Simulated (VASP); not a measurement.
# ZnSe (F-43m) in VASP: single point with LDA

Aim: the single point of ZnSe with LDA.

Everything below comes from runs of VASP 6.6.1. Logs are shortened: lines on timing, memory, paths and dates and some standing lists are left out, and cuts for length are marked.

## (1) The cell of the first run

It takes space group F-43m (No. 216, cubic). Conventional cell: a = 5.567 Å, b = 5.567 Å, c = 5.567 Å, α = 90.00°, β = 90.00°, γ = 90.00°. Within 3.2 Å of Zn (site symmetry -43m) lie 4 Se at 2.41 Å. Se (site symmetry -43m) has 4 Zn at 2.41 Å within 3.2 Å.

## (2) Single point, LDA

Input file INCAR:

```
PREC = Accurate
ENCUT = 500
EDIFF = 1E-6
ISMEAR = 0
SIGMA = 0.02
LREAL = F
LASPH = T
NELM = 120
ALGO = Normal
ISIF = 2
LWAVE = F
LCHARG = F
NBANDS = 16
GGA_COMPAT = F
```

Input file KPOINTS:

```
regular mesh
0
Gamma
  8 8 8
```

Input file POSCAR:

```
ZnSe
1.0
    0.0000000000      2.7836741094      2.7836741094
    2.7836741094      0.0000000000      2.7836741094
    2.7836741094      2.7836741094      0.0000000000
Zn Se
1 1
Direct
    0.0000000000      0.0000000000      0.0000000000
    0.2500000000      0.2500000000      0.2500000000
```

Potentials or basis: VASP PAW LDA potentials, release 64 (Zn, Se).

Started as:

```sh
$ cat potpaw_LDA.64/Zn/POTCAR potpaw_LDA.64/Se/POTCAR > POTCAR
$ mpirun -np 1 vasp_std > vasp.out
```

OUTCAR:

```text
PREC = Accurate
   ENCUT = 500
   EDIFF = 1E-6
   ISMEAR = 0
   LREAL = F
   LASPH = T
   NELM = 120
   ISIF = 2

 ion  position               nearest neighbor table
   1  0.000  0.000  0.000-   2 2.41   2 2.41   2 2.41   2 2.41
   2  0.250  0.250  0.250-   1 2.41   1 2.41   1 2.41   1 2.41

  LATTYP: Found a face centered cubic cell.
 ALAT       =     5.5673482188

  Lattice vectors:

 A1 = (   0.0000000000,   2.7836741094,   2.7836741094)
 A2 = (   2.7836741094,   0.0000000000,   2.7836741094)
 A3 = (   2.7836741094,   2.7836741094,   0.0000000000)

Analysis of symmetry for initial positions (statically):
=====================================================================
 Subroutine PRICEL returns:
 Original cell was already a primitive cell.

 Routine SETGRP: Setting up the symmetry group for a
 face centered cubic supercell.

 Subroutine GETGRP returns: Found 24 space group operations
 (whereof 24 operations were pure point group operations)
 out of a pool of 48 trial point group operations.

The static configuration has the point symmetry T_d .

Analysis of symmetry for dynamics (positions and initial velocities):
=====================================================================
 Subroutine PRICEL returns:
 Original cell was already a primitive cell.

 Routine SETGRP: Setting up the symmetry group for a
 face centered cubic supercell.

 Subroutine GETGRP returns: Found 24 space group operations
 (whereof 24 operations were pure point group operations)
 out of a pool of 48 trial point group operations.

The dynamic configuration has the point symmetry T_d .

 Subroutine INISYM returns: Found 24 space group operations
 (whereof 24 operations are pure point group operations),
 and found     1 'primitive' translations

----------------------------------------------------------------------------------------

                                     Primitive cell

  volume of cell :      43.1405

  direct lattice vectors                    reciprocal lattice vectors
     0.000000000  2.783674109  2.783674109    -0.179618727  0.179618727  0.179618727
     2.783674109  0.000000000  2.783674109     0.179618727 -0.179618727  0.179618727
     2.783674109  2.783674109  0.000000000     0.179618727  0.179618727 -0.179618727

  length of vectors
     3.936709679  3.936709679  3.936709679     0.311108761  0.311108761  0.311108761

  position of ions in fractional coordinates (direct lattice)
     0.000000000  0.000000000  0.000000000
     0.250000000  0.250000000  0.250000000

  ion indices of the primitive-cell ions
   primitive index   ion index
                 1           1
                 2           2

----------------------------------------------------------------------------------------

 KPOINTS: regular mesh

Automatic generation of k-mesh.
 Grid dimensions read from file:
 generate k-points for:    8    8    8

 Generating k-lattice:

  Cartesian coordinates                     Fractional coordinates (reciprocal lattice)
    -0.022452341  0.022452341  0.022452341     0.125000000  0.000000000  0.000000000
     0.022452341 -0.022452341  0.022452341     0.000000000  0.125000000  0.000000000
     0.022452341  0.022452341 -0.022452341     0.000000000  0.000000000  0.125000000

  Length of vectors
     0.038888595  0.038888595  0.038888595

  Shift w.r.t. Gamma in fractional coordinates (k-lattice)
     0.000000000  0.000000000  0.000000000

 Subroutine IBZKPT returns following result:
 ===========================================

 Found     29 irreducible k-points:

 Following reciprocal coordinates:
            Coordinates               Weight
  0.000000  0.000000  0.000000      1.000000
  0.125000  0.000000  0.000000      8.000000
  0.250000  0.000000  0.000000      8.000000
  0.375000  0.000000  0.000000      8.000000
  0.500000  0.000000  0.000000      4.000000
  0.125000  0.125000  0.000000      6.000000
[... 16 lines left out ...]
  0.500000  0.250000  0.125000     48.000000
 -0.375000  0.250000  0.125000     24.000000
 [... further k-points ...]
   k-points           NKPTS =     29   k-points in BZ     NKDIM =     29   number of bands    NBANDS=     16
   number of dos      NEDOS =    301   number of ions     NIONS =      2
   total plane-waves  NPLWV =  27000
   dimension x,y,z NGX =    30 NGY =   30 NGZ =   30
   dimension x,y,z NGXF=    60 NGYF=   60 NGZF=   60
   ions per type =               1   1
   NGX,Y,Z   is equivalent  to a cutoff of  12.67, 12.67, 12.67 a.u.
   NGXF,Y,Z  is equivalent  to a cutoff of  25.34, 25.34, 25.34 a.u.
 SYSTEM =  unknown system
   PREC   = accura    normal or accurate (medium, high low for compatibility)
   ISTART =      0    job   : 0-new  1-cont  2-samecut
   ICHARG =      2    charge: 1-file 2-atom 10-const
   ISPIN  =      1    spin polarized calculation?
   LNONCOLLINEAR =      F non collinear calculations
   LSORBIT =      F    spin-orbit coupling
   LASPH  =      T    aspherical Exc in radial PAW
   ENCUT  =  500.0 eV  36.75 Ry    6.06 a.u.   7.18  7.18  7.18*2*pi/ulx,y,z
   NELM   =    120;   NELMIN=  2; NELMDL= -5     # of ELM steps
   EDIFF  = 0.1E-05   stopping-criterion for ELM
   LREAL  =      F    real-space projection
   EDIFFG = 0.1E-04   stopping-criterion for IOM
   NSW    =      0    number of steps for IOM
   IBRION =     -1    ionic relax: 0-MD 1-quasi-New 2-CG
   NFREE  =      0    steps in history (QN), initial steepest desc. (CG)
   ISIF   =      2    stress and relaxation
   ISYM   =      2    0-nonsym 1-usesym 2-fastsym
   POTIM  = 0.5000    time-step for ionic-motion
   TEBEG  =    0.0;   TEEND  =   0.0 temperature during run
   PSTRESS=    0.0 pullay stress
   NELECT =      18.0000    total number of electrons
   NUPDOWN=      -1.0000    fix difference up-down
   EMIN   =  10.00;   EMAX   =-10.00  energy-range for DOS
   EFERMI =   0.00;   METHOD = LEGACY
   ISMEAR =     0;   SIGMA  =   0.02  broadening in eV -4-tet -1-fermi 0-gaus
   EFERMI_NEDOS =   21; number of points for ismear=-14 and -15
   IALGO  =     38    algorithm
   IMIX   =      4    mixing-type and parameters
     AMIX     =   0.40;   BMIX     =  1.00
     AMIX_MAG =   1.60;   BMIX_MAG =  1.00
  volume/ion in A,a.u.               =      21.57       145.56
  Fermi-wavevector in a.u.,A,eV,Ry     =   1.223312  2.311725 20.361017  1.496493
  Thomas-Fermi vector in A             =   2.358428
   LORBIT       =      0    0 simple, 1 ext, 2 COOP (PROOUT), +10 PAW based schemes
   GGA     = CA    functional components
   LHFCALC =     F    Hartree Fock is set to
   AEXX    =    0.0000 exact exchange contribution
   IVDW    =     0    specifies the selected vdW correction
   LEPSILON=     F    determine dielectric tensor
   LRPA    =     F    only Hartree local field effects (RPA)
 non-spin polarized calculation
 Gauss-broadening in eV      SIGMA  =   0.02
  energy-cutoff  :      500.00
  volume of cell :       43.14
 maximum number of plane-waves:      1108
 NGX is ok and might be reduce to    30

 number of electron      17.9999987 magnetization

 Free energy of the ion-electron system (eV)
  ---------------------------------------------------
  ext. energy  EPLUGINS =         0.00000000
  ---------------------------------------------------
  free energy    TOTEN  =        -7.37165831 eV

  energy without entropy =       -7.37165831  energy(sigma->0) =       -7.37165831

 E-fermi :   2.1092     XC(G=0):  -9.9384

 val. band max:        1.9929143751   @ k =   0.0000   0.0000   0.0000
 cond. band min:       3.2830695284   @ k =   0.0000   0.0000   0.0000
 fundamental gap:      1.2901551533
 Fermi energy:         2.1091983320

 k-point     1 :       0.0000    0.0000    0.0000
  band No.  band energies     occupation
      1     -11.6546      2.00000
      2      -4.8933      2.00000
      3      -4.8933      2.00000
      4      -4.8933      2.00000
      5      -4.4846      2.00000
      6      -4.4846      2.00000
[... 8 lines left out ...]
     15      13.5839      0.00000
     16      13.5839      0.00000

 k-point     2 :       0.1250    0.0000    0.0000
  band No.  band energies     occupation
      1     -11.5426      2.00000
      2      -4.8895      2.00000
      3      -4.8757      2.00000
      4      -4.8757      2.00000
      5      -4.4864      2.00000
      6      -4.4864      2.00000
[... 8 lines left out ...]
     15      12.6946      0.00000
     16      12.7397      0.00000

 k-point     3 :       0.2500    0.0000    0.0000
  band No.  band energies     occupation
      1     -11.2498      2.00000
      2      -4.8390      2.00000
      3      -4.8373      2.00000
      4      -4.8373      2.00000
      5      -4.4849      2.00000
      6      -4.4849      2.00000
[... 8 lines left out ...]
     15      12.4433      0.00000
     16      12.5642      0.00000

 k-point     4 :       0.3750    0.0000    0.0000
  band No.  band energies     occupation
      1     -10.9175      2.00000
      2      -4.8069      2.00000
      3      -4.8069      2.00000
      4      -4.6343      2.00000
      5      -4.4728      2.00000
      6      -4.4728      2.00000
[... 8 lines left out ...]
     15      13.6271      0.00000
     16      13.6271      0.00000
[... 324 lines left out ...]
 k-point    22 :       0.3750    0.2500    0.1250
  band No.  band energies     occupation
      1     -11.0198      2.00000
      2      -4.8602      2.00000
      3      -4.7821      2.00000
      4      -4.7555      2.00000
      5      -4.5024      2.00000
      6      -4.4566      2.00000
[... 8 lines left out ...]
     15      14.3654      0.00000
     16      15.5444      0.00000

 k-point    23 :       0.5000    0.2500    0.1250
  band No.  band energies     occupation
      1     -10.7412      2.00000
      2      -4.7943      2.00000
      3      -4.7560      2.00000
      4      -4.6222      2.00000
      5      -4.4720      2.00000
      6      -4.4154      2.00000
[... 8 lines left out ...]
     15      14.6836      0.00000
     16      15.7701      0.00000

 k-point    24 :      -0.3750    0.2500    0.1250
  band No.  band energies     occupation
      1     -10.6163      2.00000
      2      -4.7843      2.00000
      3      -4.7391      2.00000
      4      -4.5256      2.00000
      5      -4.4775      2.00000
      6      -4.2455      2.00000
[... 8 lines left out ...]
     15      14.7917      0.00000
     16      15.6727      0.00000

 [... further k-points ...]

------------------------ aborting loop because EDIFF is reached ----------------------------------------

  FORCE on cell =-STRESS in cart. coord.  units (eV):
  Direction    XX          YY          ZZ          XY          YZ          ZX
  --------------------------------------------------------------------------------------
  -------------------------------------------------------------------------------------
  Total        0.0998299      0.0998299      0.0998299      0.0000000     -0.0000000      0.0000000
  in kB        3.7075425      3.7075425      3.7075425      0.0000000     -0.0000000      0.0000000
  external PRESSURE =       3.7075425 kB  Pullay stress =       0.0000000 kB

 VOLUME and BASIS-vectors are now :
 -----------------------------------------------------------------------------
  energy-cutoff  :      500.00
  volume of cell :       43.14
      direct lattice vectors                 reciprocal lattice vectors
     0.000000000  2.783674109  2.783674109    -0.179618727  0.179618727  0.179618727
     2.783674109  0.000000000  2.783674109     0.179618727 -0.179618727  0.179618727
     2.783674109  2.783674109  0.000000000     0.179618727  0.179618727 -0.179618727

 POSITION                                       TOTAL-FORCE (eV/Angst)
 -----------------------------------------------------------------------------------
      0.00000      0.00000      0.00000         0.000000      0.000000      0.000000
      1.39184      1.39184      1.39184        -0.000000     -0.000000     -0.000000
 -----------------------------------------------------------------------------------
    total drift:                               -0.000000     -0.000000      0.000000

  FREE ENERGIE OF THE ION-ELECTRON SYSTEM (eV)
  ---------------------------------------------------
  free  energy   TOTEN  =        -7.3716583059 eV

  energy  without entropy=       -7.3716583059  energy(sigma->0) =       -7.37165831
```

It took 14 s on 1 thread of AMD EPYC 7R13 (Zen 3), shared host; peak memory 0.12 GiB.

Results:

```
Free energy            : -7.3717 eV
Pressure               : 0.4 GPa
Band gap on the k mesh : 1.29 eV
```
